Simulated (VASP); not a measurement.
# Si8O15 (a cell with a defect) in VASP: relaxation of the atoms with PBE+D3(BJ)

Aim: the relaxation of the atoms of Si8O15 (a cell with a defect) with PBE+D3(BJ).

Program: VASP 6.6.1. These are calculated values, not measurements. Logs are shortened: lines on timing, memory, paths and dates and some standing lists are left out, and cuts for length are marked.

## 1. The cell of the first run

The cell holds a defect, 23 atoms: a = 6.758 Å, b = 6.082 Å, c = 6.500 Å, α = 64.87°, β = 54.57°, γ = 60.56°.

## 2. Relaxation of the atoms, PBE+D3(BJ)

The input, INCAR:

```
SYSTEM = Si8O15
ALGO = Normal
EDIFF = 1E-7
EDIFFG = -0.03
ENCUT = 520
GGA = PE
IBRION = 2
ISIF = 2
ISMEAR = -1
IVDW = 12
LASPH = .True.
LCHARG = .False.
LREAL = Auto
LWAVE = .False.
NELM = 60
NSW = 80
PREC = Accurate
SIGMA = 0.05
```

The input, KPOINTS:

```
k-points
0
Gamma
  2 2 2
  0 0 0
```

The input, POSCAR:

```
Si8O15
1.0
    0.0000000000      5.0462000000      4.4946000000
    4.0970000000      0.0000000000      4.4946000000
    4.0970000000      5.0462000000      0.0000000000
Si O
8 15
Direct
    0.2011000000      0.0489000000      0.9511000000
    0.2989000000      0.4511000000      0.0489000000
    0.7989000000      0.9511000000      0.0489000000
    0.2011000000      0.0489000000      0.4511000000
    0.7011000000      0.5489000000      0.4511000000
    0.7989000000      0.9511000000      0.5489000000
    0.2989000000      0.4511000000      0.5489000000
    0.7011000000      0.5489000000      0.9511000000
    0.5952500000      0.4861500000     -0.2197500000
    0.2638500000      0.1547500000      0.6116500000
    0.3616500000      0.7197500000      0.5138500000
    0.4697500000      0.1116500000      0.1547500000
    0.0952500000      0.9861500000      0.2802500000
    0.2361500000      0.3452500000      0.8883500000
    0.1383500000      0.7802500000      0.9861500000
    0.0302500000      0.3883500000      0.3452500000
    0.9047500000      0.0138500000      0.7197500000
    0.7638500000      0.6547500000      0.1116500000
    0.8616500000      0.2197500000      0.0138500000
    0.9697500000      0.6116500000      0.6547500000
    0.7361500000      0.8452500000      0.3883500000
    0.6383500000      0.2802500000      0.4861500000
    0.5302500000      0.8883500000      0.8452500000
```

Potentials or basis: VASP PAW PBE potentials, release 64 (Si, O).

Launch:

```bash
$ cat potpaw_PBE.64/Si/POTCAR potpaw_PBE.64/O/POTCAR > POTCAR
$ mpirun -np 1 vasp_std > vasp.out
```

OUTCAR:

```text
SYSTEM = Si8O15
   EDIFF = 1E-7
   EDIFFG = -0.03
   ENCUT = 520
   GGA = PE
   IBRION = 2
   ISIF = 2
   ISMEAR = -1
   IVDW = 12
   LASPH = .True.
   LREAL = Auto
   NELM = 60
   NSW = 80
   PREC = Accurate
 IVDW          = 12

 ion  position               nearest neighbor table
   1  0.201  0.049  0.951-  23 1.74  13 1.74  15 1.78  14 1.78  19 1.85  10 1.85   3 2.72   7 2.72

   2  0.299  0.451  0.049-  14 1.74  15 1.74  16 1.78   9 1.78  12 1.85   8 2.72   4 2.72
   3  0.799  0.951  0.049-  12 1.74  17 1.74  19 1.78  18 1.78  15 1.85  21 1.85   1 2.72   5 2.72

   4  0.201  0.049  0.451-  10 1.74  11 1.74  12 1.78  17 1.78  13 1.85  16 1.85   2 2.72   6 2.72

   5  0.701  0.549  0.451-  16 1.74   9 1.74  22 1.78  21 1.78  11 1.85  18 1.85   3 2.72   7 2.72

   6  0.799  0.951  0.549-  21 1.74  22 1.74  23 1.78  13 1.78  17 1.85  20 1.85   4 2.72   8 2.72

   7  0.299  0.451  0.549-  20 1.74  11 1.78  10 1.78  22 1.85  14 1.85   5 2.72   1 2.72
   8  0.701  0.549  0.951-  18 1.74  19 1.74  20 1.78   9 1.85  23 1.85   6 2.72   2 2.72
   9  0.595  0.486  0.780-   5 1.74   2 1.78   8 1.85
  10  0.264  0.155  0.612-   4 1.74   7 1.78   1 1.85
  11  0.362  0.720  0.514-   4 1.74   7 1.78   5 1.85
  12  0.470  0.112  0.155-   3 1.74   4 1.78   2 1.85
  13  0.095  0.986  0.280-   1 1.74   6 1.78   4 1.85
  14  0.236  0.345  0.888-   2 1.74   1 1.78   7 1.85
  15  0.138  0.780  0.986-   2 1.74   1 1.78   3 1.85
  16  0.030  0.388  0.345-   5 1.74   2 1.78   4 1.85
  17  0.905  0.014  0.720-   3 1.74   4 1.78   6 1.85
  18  0.764  0.655  0.112-   8 1.74   3 1.78   5 1.85
  19  0.862  0.220  0.014-   8 1.74   3 1.78   1 1.85
  20  0.970  0.612  0.655-   7 1.74   8 1.78   6 1.85
  21  0.736  0.845  0.388-   6 1.74   5 1.78   3 1.85
  22  0.638  0.280  0.486-   6 1.74   5 1.78   7 1.85
  23  0.530  0.888  0.845-   1 1.74   6 1.78   8 1.85

  LATTYP: Found a face centered orthorhombic cell.
 ALAT       =     8.1940000000
 B/A-ratio  =     1.0970466195
 C/A-ratio  =     1.2316817183

  Lattice vectors:

 A1 = (   0.0000000000,   5.0462000000,  -4.4946000000)
 A2 = (   4.0970000000,   5.0462000000,   0.0000000000)
 A3 = (   4.0970000000,   0.0000000000,  -4.4946000000)

Analysis of symmetry for initial positions (statically):
=====================================================================
 Subroutine PRICEL returns:
 Original cell was already a primitive cell.

 Routine SETGRP: Setting up the symmetry group for a
 face centered orthorhombic supercell.

 Subroutine GETGRP returns: Found  1 space group operations
 (whereof  1 operations were pure point group operations)
 out of a pool of  8 trial point group operations.

The static configuration has the point symmetry C_1 .

Analysis of symmetry for dynamics (positions and initial velocities):
=====================================================================
 Subroutine PRICEL returns:
 Original cell was already a primitive cell.

 Routine SETGRP: Setting up the symmetry group for a
 face centered orthorhombic supercell.

 Subroutine GETGRP returns: Found  1 space group operations
 (whereof  1 operations were pure point group operations)
 out of a pool of  8 trial point group operations.

The dynamic configuration has the point symmetry C_1 .

 Subroutine INISYM returns: Found  1 space group operations
 (whereof  1 operations are pure point group operations),
 and found     1 'primitive' translations

----------------------------------------------------------------------------------------

                                     Primitive cell

  volume of cell :     185.8453

  direct lattice vectors                    reciprocal lattice vectors
     0.000000000  5.046200000  4.494600000    -0.122040517  0.099084460  0.111244605
     4.097000000  0.000000000  4.494600000     0.122040517 -0.099084460  0.111244605
     4.097000000  5.046200000  0.000000000     0.122040517  0.099084460 -0.111244605

  length of vectors
     6.757630028  6.081680537  6.499964880     0.192579802  0.192579802  0.192579802

  position of ions in fractional coordinates (direct lattice)
     0.201100000  0.048900000  0.951100000
     0.298900000  0.451100000  0.048900000
     0.798900000  0.951100000  0.048900000
     0.201100000  0.048900000  0.451100000
     0.701100000  0.548900000  0.451100000
     0.798900000  0.951100000  0.548900000
[... 15 lines left out ...]
     0.638350000  0.280250000  0.486150000
     0.530250000  0.888350000  0.845250000

  ion indices of the primitive-cell ions
   primitive index   ion index
                 1           1
                 2           2
                 3           3
                 4           4
                 5           5
                 6           6
[... 15 lines left out ...]
                22          22
                23          23

----------------------------------------------------------------------------------------

 KPOINTS: k-points

Automatic generation of k-mesh.
 Grid dimensions read from file:
 generate k-points for:    2    2    2

 Generating k-lattice:

  Cartesian coordinates                     Fractional coordinates (reciprocal lattice)
    -0.061020259  0.049542230  0.055622302     0.500000000  0.000000000  0.000000000
     0.061020259 -0.049542230  0.055622302     0.000000000  0.500000000  0.000000000
     0.061020259  0.049542230 -0.055622302     0.000000000  0.000000000  0.500000000

  Length of vectors
     0.096289901  0.096289901  0.096289901

  Shift w.r.t. Gamma in fractional coordinates (k-lattice)
     0.000000000  0.000000000  0.000000000

 Subroutine IBZKPT returns following result:
 ===========================================

 Found      8 irreducible k-points:

 Following reciprocal coordinates:
            Coordinates               Weight
  0.000000  0.000000  0.000000      1.000000
  0.500000  0.000000  0.000000      1.000000
  0.500000  0.500000  0.500000      1.000000
  0.000000  0.500000  0.000000      1.000000
  0.000000  0.000000  0.500000      1.000000
  0.500000  0.500000  0.000000      1.000000
  0.500000  0.000000  0.500000      1.000000
  0.000000  0.500000  0.500000      1.000000
   k-points           NKPTS =      8   k-points in BZ     NKDIM =      8   number of bands    NBANDS=     73
   number of dos      NEDOS =    301   number of ions     NIONS =     23
   total plane-waves  NPLWV = 115200
   dimension x,y,z NGX =    50 NGY =   48 NGZ =   48
   dimension x,y,z NGXF=   100 NGYF=   96 NGZF=   96
   ions per type =               8  15
   NGX,Y,Z   is equivalent  to a cutoff of  12.30, 13.12, 12.28 a.u.
   NGXF,Y,Z  is equivalent  to a cutoff of  24.60, 26.24, 24.55 a.u.
 SYSTEM =  Si8O15
   PREC   = accura    normal or accurate (medium, high low for compatibility)
   ISTART =      0    job   : 0-new  1-cont  2-samecut
   ICHARG =      2    charge: 1-file 2-atom 10-const
   ISPIN  =      1    spin polarized calculation?
   LNONCOLLINEAR =      F non collinear calculations
   LSORBIT =      F    spin-orbit coupling
   LASPH  =      T    aspherical Exc in radial PAW
   ENCUT  =  520.0 eV  38.22 Ry    6.18 a.u.  12.56 11.31 12.09*2*pi/ulx,y,z
   NELM   =     60;   NELMIN=  2; NELMDL= -5     # of ELM steps
   EDIFF  = 0.1E-06   stopping-criterion for ELM
   LREAL  =      T    real-space projection
   EDIFFG = -.3E-01   stopping-criterion for IOM
   NSW    =     80    number of steps for IOM
   IBRION =      2    ionic relax: 0-MD 1-quasi-New 2-CG
   NFREE  =      1    steps in history (QN), initial steepest desc. (CG)
   ISIF   =      2    stress and relaxation
   ISYM   =      2    0-nonsym 1-usesym 2-fastsym
   POTIM  = 0.5000    time-step for ionic-motion
   TEBEG  =    0.0;   TEEND  =   0.0 temperature during run
   PSTRESS=    0.0 pullay stress
   NELECT =     122.0000    total number of electrons
   NUPDOWN=      -1.0000    fix difference up-down
   EMIN   =  10.00;   EMAX   =-10.00  energy-range for DOS
   EFERMI =   0.00;   METHOD = LEGACY
   ISMEAR =    -1;   SIGMA  =   0.05  broadening in eV -4-tet -1-fermi 0-gaus
   EFERMI_NEDOS =   21; number of points for ismear=-14 and -15
   IALGO  =     38    algorithm
   IMIX   =      4    mixing-type and parameters
     AMIX     =   0.40;   BMIX     =  1.00
     AMIX_MAG =   1.60;   BMIX_MAG =  1.00
  volume/ion in A,a.u.               =       8.08        54.53
  Fermi-wavevector in a.u.,A,eV,Ry     =   1.422801  2.688705 27.543142  2.024364
  Thomas-Fermi vector in A             =   2.543467
   LORBIT       =      0    0 simple, 1 ext, 2 COOP (PROOUT), +10 PAW based schemes
   GGA     = PE    functional components
   LHFCALC =     F    Hartree Fock is set to
   AEXX    =    0.0000 exact exchange contribution
   IVDW    =    12    specifies the selected vdW correction
   LEPSILON=     F    determine dielectric tensor
   LRPA    =     F    only Hartree local field effects (RPA)
 conjugate gradient relaxation of ions
 non-spin polarized calculation
  energy-cutoff  :      520.00
  volume of cell :      185.85
 maximum number of plane-waves:      5022
   NGX = 25   NGY = 23   NGZ = 25

--------------------------------------- Ionic step        1  -------------------------------------------

 number of electron     122.0000008 magnetization

 Free energy of the ion-electron system (eV)
  ---------------------------------------------------
  ext. energy  EPLUGINS =         0.00000000
  ---------------------------------------------------
  free energy    TOTEN  =      -172.34527695 eV

  energy without entropy =     -172.34527695  energy(sigma->0) =     -172.34527695

------------------------ aborting loop because EDIFF is reached ----------------------------------------

 Edisp (eV)   -5.49353

 E8    (eV) :    -1.9031

  FORCE on cell =-STRESS in cart. coord.  units (eV):
  Direction    XX          YY          ZZ          XY          YZ          ZX
  --------------------------------------------------------------------------------------
  -------------------------------------------------------------------------------------
  Total      -2.16888     1.07522     0.15295    -0.73963    -0.63389     0.13814
  in kB     -18.69796     9.26948     1.31861    -6.37640    -5.46478     1.19094
  external pressure =       -2.70 kB  Pullay stress =        0.00 kB
[... 160 lines left out ...]
  FREE ENERGIE OF THE ION-ELECTRON SYSTEM (eV)
  ---------------------------------------------------
  free  energy   TOTEN  =      -178.1375137061 eV

  energy  without entropy=     -178.1375137061  energy(sigma->0) =     -178.13751371

[... ionic steps 4 to 15 ...]

--------------------------------------- Ionic step       16  -------------------------------------------

 number of electron     122.0000003 magnetization

------------------------ aborting loop because EDIFF is reached ----------------------------------------

 Edisp (eV)   -5.49293

 E8    (eV) :    -1.9027
[... 111 lines left out ...]
  energy  without entropy=     -178.2127976254  energy(sigma->0) =     -178.21279763

--------------------------------------- Ionic step       18  -------------------------------------------

 number of electron     122.0000003 magnetization

 Free energy of the ion-electron system (eV)
  ---------------------------------------------------
  ext. energy  EPLUGINS =         0.00000000
  ---------------------------------------------------
  free energy    TOTEN  =      -172.72021849 eV

  energy without entropy =     -172.72021849  energy(sigma->0) =     -172.72021849

 E-fermi :  10.2089     XC(G=0): -12.1512

 val. band max:        9.0926576436   @ k =   0.5000   0.0000   0.5000
 cond. band min:      12.2266854852   @ k =   0.0000   0.0000   0.5000
 fundamental gap:      3.1340278416
 Fermi energy:        10.2089336851

 k-point     1 :       0.0000    0.0000    0.0000
  band No.  band energies     occupation
      1     -14.2819      2.00000
      2     -11.9720      2.00000
      3     -11.9637      2.00000
      4     -11.9091      2.00000
      5     -11.7585      2.00000
      6     -11.5796      2.00000
[... 651 lines left out ...]
  FREE ENERGIE OF THE ION-ELECTRON SYSTEM (eV)
  ---------------------------------------------------
  free  energy   TOTEN  =      -178.2131514097 eV

  energy  without entropy=     -178.2131514096  energy(sigma->0) =     -178.21315141

 reached required accuracy - stopping structural energy minimisation
```

Wall time 44 min (1 thread of Oxide Virtual Turin-like, shared host); peak memory 0.36 GiB.

Results:

* Free energy: -178.2132 eV
* Energy gained by relaxing: 16.3 meV/atom
* Ionic steps: 18
* Pressure after relaxing: -1.6 GPa
* Largest force after relaxing: 0.025 eV/Å
* Band gap on the k mesh: 3.13 eV
* Dispersion energy per atom: -0.239 eV

Forces in eV/Å, atoms in the order of the input:
```
Si  -0.008  0.020  0.003
Si   0.023  0.002  0.001
Si  -0.001 -0.011  0.007
Si   0.016  0.017 -0.004
Si  -0.001 -0.001 -0.010
Si  -0.003 -0.010 -0.004
Si  -0.022 -0.012  0.003
Si  -0.010  0.007  0.017
O    0.003  0.003 -0.004
O   -0.009 -0.003  0.001
O    0.007  0.005 -0.003
O    0.003 -0.001 -0.003
O    0.005 -0.005 -0.006
O    0.009  0.007 -0.002
O    0.003 -0.003 -0.006
O    0.007  0.005  0.002
O   -0.010 -0.005  0.006
O    0.000  0.008  0.001
O   -0.007 -0.001  0.004
O   -0.001 -0.009 -0.008
O    0.008 -0.004 -0.013
O   -0.007 -0.005  0.010
O   -0.004 -0.004  0.004
```

Stress tensor (GPa, compression positive):
```
-2.16 -0.04  0.69
-0.04 -0.64  0.98
 0.69  0.98 -1.88
```

The path:
| step | energy change (eV) | largest force (eV/Å) | pressure (GPa) |
| --- | --- | --- | --- |
| 1 | 0.0000 | 1.5102 | -0.27 |
| 2 | -0.2162 | 0.9313 | -0.06 |
| 3 | -0.2987 | 0.4468 | -0.53 |
| 4 | -0.3504 | 0.3175 | -1.11 |
| 5 | -0.3509 | 0.3808 | -1.17 |
| 6 | -0.3631 | 0.3332 | -1.69 |
| 7 | -0.3650 | 0.2302 | -1.56 |
| 8 | -0.3691 | 0.1455 | -1.55 |
| 9 | -0.3691 | 0.1457 | -1.54 |
| 10 | -0.3710 | 0.1042 | -1.45 |
| 11 | -0.3710 | 0.1032 | -1.45 |
| 12 | -0.3722 | 0.0812 | -1.46 |
| 13 | -0.3723 | 0.0725 | -1.46 |
| 14 | -0.3732 | 0.0434 | -1.51 |
| 15 | -0.3733 | 0.0600 | -1.53 |
| 16 | -0.3740 | 0.0417 | -1.54 |
| 17 | -0.3740 | 0.0435 | -1.54 |
| 18 | -0.3743 | 0.0250 | -1.56 |

Final structure:
```
CELL_PARAMETERS angstrom
0.00000 5.04620 4.49460
4.09700 0.00000 4.49460
4.09700 5.04620 0.00000
ATOMIC_POSITIONS crystal
Si 0.20111 0.05238 0.95054
Si 0.30077 0.45074 0.04227
Si 0.79941 0.95170 0.04998
Si 0.20106 0.04975 0.45117
Si 0.70216 0.54848 0.44872
Si 0.79981 0.94662 0.55167
Si 0.30100 0.45525 0.53315
Si 0.68614 0.54721 0.96484
O 0.59713 0.48187 0.78356
O 0.26704 0.15215 0.61438
O 0.36647 0.71574 0.51394
O 0.46546 0.12348 0.15425
O 0.10182 0.97780 0.28555
O 0.23388 0.34855 0.88074
O 0.13759 0.78425 0.98495
O 0.03851 0.38487 0.34463
O 0.90315 0.01693 0.71564
O 0.76660 0.65437 0.11669
O 0.86461 0.21339 0.01927
O 0.95938 0.61589 0.65651
O 0.73302 0.84654 0.38525
O 0.63772 0.28312 0.48029
O 0.53141 0.88508 0.85227
```

Levels at points of the mesh, in eV from the valence-band top:
```tsv
k point	band 59	band 60	band 61	band 62	band 63	band 64
(0.00, 0.00, 0.00)	-1.99	-1.75	-0.71	3.57	4.56	4.80
(0.50, 0.00, 0.00)	-2.05	-1.97	-0.21	3.42	4.26	5.98
(0.50, 0.50, 0.50)	-1.99	-1.95	-0.12	3.50	4.36	5.83
(0.00, 0.50, 0.00)	-1.99	-1.97	-0.21	3.71	4.21	5.73
(0.00, 0.00, 0.50)	-2.07	-1.95	-0.07	3.13	4.75	5.77
(0.50, 0.50, 0.00)	-2.03	-1.94	-0.29	3.50	4.61	6.41
(0.50, 0.00, 0.50)	-2.02	-1.80	0.00	3.40	4.32	5.89
(0.00, 0.50, 0.50)	-1.98	-1.90	-0.16	3.40	4.55	6.30
```

Caveat: the k points lie up to 0.61 Å⁻¹ apart.
